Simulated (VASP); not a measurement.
# MnO (Fm-3m) in VASP: single point with PBE

Aim: the single point of MnO with PBE.

Program: VASP 6.6.1. These are calculated values, not measurements. Logs are shortened: lines on timing, memory, paths and dates and some standing lists are left out, and cuts for length are marked.

### Step 1. The cell of the first run

Symmetry: Fm-3m, No. 225, cubic system. Conventional cell: a = 4.412 Å, b = 4.412 Å, c = 4.412 Å, α = 90.00°, β = 90.00°, γ = 90.00°. Within 2.9 Å of Mn (site symmetry m-3m) lie 6 O at 2.21 Å. O (site symmetry m-3m) has 6 Mn at 2.21 Å within 2.9 Å.

### Step 2. Single point, PBE

Input file INCAR:

```
ALGO = Normal
EDIFF = 1E-6
ENCUT = 520
GGA = PE
ISIF = 2
ISMEAR = -1
LASPH = True
LCHARG = False
LREAL = False
LWAVE = False
NBANDS = 16
NELM = 100
PREC = Accurate
SIGMA = 0.1
```

Input file KPOINTS:

```
k-points
0
Gamma
  13 13 13
```

Input file POSCAR:

```
MnO
1.0
    0.0000000000      2.2061650000      2.2061650000
    2.2061650000      0.0000000000      2.2061650000
    2.2061650000      2.2061650000      0.0000000000
Mn O
1 1
Direct
    0.0000000000      0.0000000000      0.0000000000
    0.5000000000      0.5000000000      0.5000000000
```

Potentials or basis: VASP PAW PBE potentials, release 64 (Mn_pv, O).

The run is started by

```sh
$ cat potpaw_PBE.64/Mn_pv/POTCAR potpaw_PBE.64/O/POTCAR > POTCAR
$ mpirun -np 1 vasp_std > vasp.out
```

OUTCAR:

```text
EDIFF = 1E-6
   ENCUT = 520
   GGA = PE
   ISIF = 2
   ISMEAR = -1
   LASPH = True
   LREAL = False
   NELM = 100
   PREC = Accurate

 ion  position               nearest neighbor table
   1  0.000  0.000  0.000-   2 2.21   2 2.21   2 2.21   2 2.21   2 2.21   2 2.21
   2  0.500  0.500  0.500-   1 2.21   1 2.21   1 2.21   1 2.21   1 2.21   1 2.21

  LATTYP: Found a face centered cubic cell.
 ALAT       =     4.4123300000

  Lattice vectors:

 A1 = (   0.0000000000,   2.2061650000,   2.2061650000)
 A2 = (   2.2061650000,   0.0000000000,   2.2061650000)
 A3 = (   2.2061650000,   2.2061650000,   0.0000000000)

Analysis of symmetry for initial positions (statically):
=====================================================================
 Subroutine PRICEL returns:
 Original cell was already a primitive cell.

 Routine SETGRP: Setting up the symmetry group for a
 face centered cubic supercell.

 Subroutine GETGRP returns: Found 48 space group operations
 (whereof 48 operations were pure point group operations)
 out of a pool of 48 trial point group operations.

The static configuration has the point symmetry O_h .

Analysis of symmetry for dynamics (positions and initial velocities):
=====================================================================
 Subroutine PRICEL returns:
 Original cell was already a primitive cell.

 Routine SETGRP: Setting up the symmetry group for a
 face centered cubic supercell.

 Subroutine GETGRP returns: Found 48 space group operations
 (whereof 48 operations were pure point group operations)
 out of a pool of 48 trial point group operations.

The dynamic configuration has the point symmetry O_h .

 Subroutine INISYM returns: Found 48 space group operations
 (whereof 48 operations are pure point group operations),
 and found     1 'primitive' translations

----------------------------------------------------------------------------------------

                                     Primitive cell

  volume of cell :      21.4755

  direct lattice vectors                    reciprocal lattice vectors
     0.000000000  2.206165000  2.206165000    -0.226637627  0.226637627  0.226637627
     2.206165000  0.000000000  2.206165000     0.226637627 -0.226637627  0.226637627
     2.206165000  2.206165000  0.000000000     0.226637627  0.226637627 -0.226637627

  length of vectors
     3.119988464  3.119988464  3.119988464     0.392547885  0.392547885  0.392547885

  position of ions in fractional coordinates (direct lattice)
     0.000000000  0.000000000  0.000000000
     0.500000000  0.500000000  0.500000000

  ion indices of the primitive-cell ions
   primitive index   ion index
                 1           1
                 2           2

----------------------------------------------------------------------------------------

 KPOINTS: k-points

Automatic generation of k-mesh.
 Grid dimensions read from file:
 generate k-points for:   13   13   13

 Generating k-lattice:

  Cartesian coordinates                     Fractional coordinates (reciprocal lattice)
    -0.017433664  0.017433664  0.017433664     0.076923077  0.000000000  0.000000000
     0.017433664 -0.017433664  0.017433664     0.000000000  0.076923077  0.000000000
     0.017433664  0.017433664 -0.017433664     0.000000000  0.000000000  0.076923077

  Length of vectors
     0.030195991  0.030195991  0.030195991

  Shift w.r.t. Gamma in fractional coordinates (k-lattice)
     0.000000000  0.000000000  0.000000000

 Subroutine IBZKPT returns following result:
 ===========================================

 Found     84 irreducible k-points:

 Following reciprocal coordinates:
            Coordinates               Weight
  0.000000  0.000000  0.000000      1.000000
  0.076923  0.000000  0.000000      8.000000
  0.153846  0.000000  0.000000      8.000000
  0.230769  0.000000  0.000000      8.000000
  0.307692  0.000000  0.000000      8.000000
  0.384615  0.000000  0.000000      8.000000
[... 16 lines left out ...]
  0.384615  0.153846  0.000000     24.000000
  0.461538  0.153846  0.000000     24.000000
 [... further k-points ...]
   k-points           NKPTS =     84   k-points in BZ     NKDIM =     84   number of bands    NBANDS=     16
   number of dos      NEDOS =    301   number of ions     NIONS =      2
   total plane-waves  NPLWV =  13824
   dimension x,y,z NGX =    24 NGY =   24 NGZ =   24
   dimension x,y,z NGXF=    48 NGYF=   48 NGZF=   48
   ions per type =               1   1
   NGX,Y,Z   is equivalent  to a cutoff of  12.79, 12.79, 12.79 a.u.
   NGXF,Y,Z  is equivalent  to a cutoff of  25.58, 25.58, 25.58 a.u.
 SYSTEM =  unknown system
   PREC   = accura    normal or accurate (medium, high low for compatibility)
   ISTART =      0    job   : 0-new  1-cont  2-samecut
   ICHARG =      2    charge: 1-file 2-atom 10-const
   ISPIN  =      1    spin polarized calculation?
   LNONCOLLINEAR =      F non collinear calculations
   LSORBIT =      F    spin-orbit coupling
   LASPH  =      T    aspherical Exc in radial PAW
   ENCUT  =  520.0 eV  38.22 Ry    6.18 a.u.   5.80  5.80  5.80*2*pi/ulx,y,z
   NELM   =    100;   NELMIN=  2; NELMDL= -5     # of ELM steps
   EDIFF  = 0.1E-05   stopping-criterion for ELM
   LREAL  =      F    real-space projection
   EDIFFG = 0.1E-04   stopping-criterion for IOM
   NSW    =      0    number of steps for IOM
   IBRION =     -1    ionic relax: 0-MD 1-quasi-New 2-CG
   NFREE  =      0    steps in history (QN), initial steepest desc. (CG)
   ISIF   =      2    stress and relaxation
   ISYM   =      2    0-nonsym 1-usesym 2-fastsym
   POTIM  = 0.5000    time-step for ionic-motion
   TEBEG  =    0.0;   TEEND  =   0.0 temperature during run
   PSTRESS=    0.0 pullay stress
   NELECT =      19.0000    total number of electrons
   NUPDOWN=      -1.0000    fix difference up-down
   EMIN   =  10.00;   EMAX   =-10.00  energy-range for DOS
   EFERMI =   0.00;   METHOD = LEGACY
   ISMEAR =    -1;   SIGMA  =   0.10  broadening in eV -4-tet -1-fermi 0-gaus
   EFERMI_NEDOS =   21; number of points for ismear=-14 and -15
   IALGO  =     38    algorithm
   IMIX   =      4    mixing-type and parameters
     AMIX     =   0.40;   BMIX     =  1.00
     AMIX_MAG =   1.60;   BMIX_MAG =  1.00
  volume/ion in A,a.u.               =      10.74        72.46
  Fermi-wavevector in a.u.,A,eV,Ry     =   1.571610  2.969912 33.605807  2.469957
  Thomas-Fermi vector in A             =   2.673168
   LORBIT       =      0    0 simple, 1 ext, 2 COOP (PROOUT), +10 PAW based schemes
   GGA     = PE    functional components
   LHFCALC =     F    Hartree Fock is set to
   AEXX    =    0.0000 exact exchange contribution
   IVDW    =     0    specifies the selected vdW correction
   LEPSILON=     F    determine dielectric tensor
   LRPA    =     F    only Hartree local field effects (RPA)
 non-spin polarized calculation
  energy-cutoff  :      520.00
  volume of cell :       21.48
 maximum number of plane-waves:       589
   NGX = 11   NGY = 11   NGZ = 11

 number of electron      19.0000001 magnetization

 Free energy of the ion-electron system (eV)
  ---------------------------------------------------
  ext. energy  EPLUGINS =         0.00000000
  ---------------------------------------------------
  free energy    TOTEN  =       -14.45647198 eV

  energy without entropy =      -14.23346947  energy(sigma->0) =      -14.34497072

 E-fermi :   7.3150     XC(G=0): -12.1372

 val. band max:        7.3142553201   @ k =  -0.4615   0.4615   0.0000
 cond. band min:       7.3283243829   @ k =   0.4615   0.2308   0.0769
 fundamental gap:      0.0140690628
 Fermi energy:         7.3149802640

 k-point     1 :       0.0000    0.0000    0.0000
  band No.  band energies     occupation
      1     -40.7975      2.00000
      2     -40.7974      2.00000
      3     -40.7974      2.00000
      4     -13.0397      2.00000
      5       3.4790      2.00000
      6       3.4790      2.00000
[... 8 lines left out ...]
     15      24.8655      0.00000
     16      24.8655      0.00000

 k-point     2 :       0.0769    0.0000    0.0000
  band No.  band energies     occupation
      1     -40.8019      2.00000
      2     -40.7980      2.00000
      3     -40.7980      2.00000
      4     -12.9907      2.00000
      5       3.0879      2.00000
      6       3.3181      2.00000
[... 8 lines left out ...]
     15      24.6860      0.00000
     16      24.6860      0.00000

 k-point     3 :       0.1538    0.0000    0.0000
  band No.  band energies     occupation
      1     -40.8140      2.00000
      2     -40.7995      2.00000
      3     -40.7995      2.00000
      4     -12.8511      2.00000
      5       2.2325      2.00000
      6       2.9445      2.00000
[... 8 lines left out ...]
     15      24.0044      0.00000
     16      24.0045      0.00000

 k-point     4 :       0.2308    0.0000    0.0000
  band No.  band energies     occupation
      1     -40.8311      2.00000
      2     -40.8016      2.00000
      3     -40.8016      2.00000
      4     -12.6467      2.00000
      5       1.2892      2.00000
      6       2.5238      2.00000
[... 8 lines left out ...]
     15      22.9102      0.00000
     16      22.9102      0.00000

 k-point     5 :       0.3077    0.0000    0.0000
  band No.  band energies     occupation
      1     -40.8493      2.00000
      2     -40.8039      2.00000
      3     -40.8039      2.00000
      4     -12.4183      2.00000
      5       0.4463      2.00000
      6       2.1549      2.00000
[... 8 lines left out ...]
     15      21.8001      0.00000
     16      21.8001      0.00000

 k-point     6 :       0.3846    0.0000    0.0000
  band No.  band energies     occupation
      1     -40.8642      2.00000
      2     -40.8057      2.00000
      3     -40.8057      2.00000
      4     -12.2188      2.00000
      5      -0.1837      2.00000
      6       1.8882      2.00000
[... 8 lines left out ...]
     15      20.9343      0.00000
     16      20.9343      0.00000

 k-point     7 :       0.4615    0.0000    0.0000
  band No.  band energies     occupation
      1     -40.8726      2.00000
      2     -40.8068      2.00000
      3     -40.8068      2.00000
      4     -12.1012      2.00000
      5      -0.5213      2.00000
      6       1.7494      2.00000
[... 8 lines left out ...]
     15      20.4614      0.00000
     16      20.4614      0.00000

 k-point     8 :       0.0769    0.0769    0.0000
  band No.  band energies     occupation
      1     -40.8016      2.00000
      2     -40.7990      2.00000
      3     -40.7990      2.00000
      4     -12.9750      2.00000
      5       2.8645      2.00000
      6       3.3544      2.00000
[... 8 lines left out ...]
     15      24.2497      0.00000
     16      24.2497      0.00000

 k-point     9 :       0.1538    0.0769    0.0000
  band No.  band energies     occupation
      1     -40.8106      2.00000
      2     -40.8010      2.00000
      3     -40.8000      2.00000
      4     -12.8681      2.00000
      5       2.2350      2.00000
      6       3.0563      2.00000
[... 8 lines left out ...]
     15      23.6530      0.00000
     16      23.7193      0.00000
[... 172 lines left out ...]
 k-point    19 :      -0.0769    0.0769    0.0000
  band No.  band energies     occupation
      1     -40.8078      2.00000
      2     -40.8006      2.00000
      3     -40.7981      2.00000
      4     -12.9120      2.00000
      5       2.5463      2.00000
      6       3.0362      2.00000
[... 8 lines left out ...]
     15      23.4633      0.00000
     16      25.0168      0.00000

 k-point    20 :       0.1538    0.1538    0.0000
  band No.  band energies     occupation
      1     -40.8129      2.00000
      2     -40.8034      2.00000
      3     -40.8034      2.00000
      4     -12.8013      2.00000
      5       1.8228      2.00000
      6       3.0903      2.00000
[... 8 lines left out ...]
     15      23.2441      0.00000
     16      23.2441      0.00000

 k-point    21 :       0.2308    0.1538    0.0000
  band No.  band energies     occupation
      1     -40.8239      2.00000
      2     -40.8063      2.00000
      3     -40.8055      2.00000
      4     -12.6631      2.00000
      5       1.3025      2.00000
      6       2.7857      2.00000
[... 8 lines left out ...]
     15      21.7501      0.00000
     16      22.7160      0.00000

 k-point    22 :       0.3077    0.1538    0.0000
  band No.  band energies     occupation
      1     -40.8387      2.00000
      2     -40.8088      2.00000
      3     -40.8080      2.00000
      4     -12.4804      2.00000
      5       0.7748      2.00000
      6       2.3157      2.00000
[... 8 lines left out ...]
     15      20.5928      0.00000
     16      22.0862      0.00000

 k-point    23 :       0.3846    0.1538    0.0000
  band No.  band energies     occupation
      1     -40.8530      2.00000
      2     -40.8113      2.00000
      3     -40.8106      2.00000
      4     -12.2925      2.00000
      5       0.2971      2.00000
      6       1.9010      2.00000
[... 8 lines left out ...]
     15      19.7704      0.00000
     16      21.4675      0.00000

 k-point    24 :       0.4615    0.1538    0.0000
  band No.  band energies     occupation
      1     -40.8635      2.00000
      2     -40.8148      2.00000
      3     -40.8111      2.00000
      4     -12.1443      2.00000
      5      -0.0604      2.00000
      6       1.6406      2.00000
[... 8 lines left out ...]
     15      19.1944      0.00000
     16      21.0070      0.00000

 [... further k-points ...]
[... 5 lines left out ...]
  --------------------------------------------------------------------------------------
  -------------------------------------------------------------------------------------
  Total       -4.1464992     -4.1464992     -4.1464992     -0.0000000      0.0000000     -0.0000000
  in kB     -309.3486310   -309.3486310   -309.3486310     -0.0000000      0.0000000     -0.0000000
  external PRESSURE =    -309.3486310 kB  Pullay stress =       0.0000000 kB

 VOLUME and BASIS-vectors are now :
 -----------------------------------------------------------------------------
  energy-cutoff  :      520.00
  volume of cell :       21.48
      direct lattice vectors                 reciprocal lattice vectors
     0.000000000  2.206165000  2.206165000    -0.226637627  0.226637627  0.226637627
     2.206165000  0.000000000  2.206165000     0.226637627 -0.226637627  0.226637627
     2.206165000  2.206165000  0.000000000     0.226637627  0.226637627 -0.226637627

 POSITION                                       TOTAL-FORCE (eV/Angst)
 -----------------------------------------------------------------------------------
      0.00000      0.00000      0.00000         0.000000      0.000000     -0.000000
      2.20616      2.20616      2.20616        -0.000000     -0.000000      0.000000
 -----------------------------------------------------------------------------------
    total drift:                                0.000000     -0.000000     -0.000000

  FREE ENERGIE OF THE ION-ELECTRON SYSTEM (eV)
  ---------------------------------------------------
  free  energy   TOTEN  =       -14.4564719750 eV

  energy  without entropy=      -14.2334694701  energy(sigma->0) =      -14.34497072
```

Run time: 28 s. Hardware: 1 thread of AMD EPYC 7R43 (Zen 3), shared host; peak memory 0.12 GiB.

Results:

```yaml
Free_energy: -14.4565 eV
Pressure: -30.9 GPa
```

Caveat: an odd number of electrons without spin polarisation forces a metal; a magnetic or distorted state may lie lower; the run has no spin polarisation; semilocal functionals often make such compounds metallic where correlation or magnetic order opens a gap, which also shifts bond lengths.
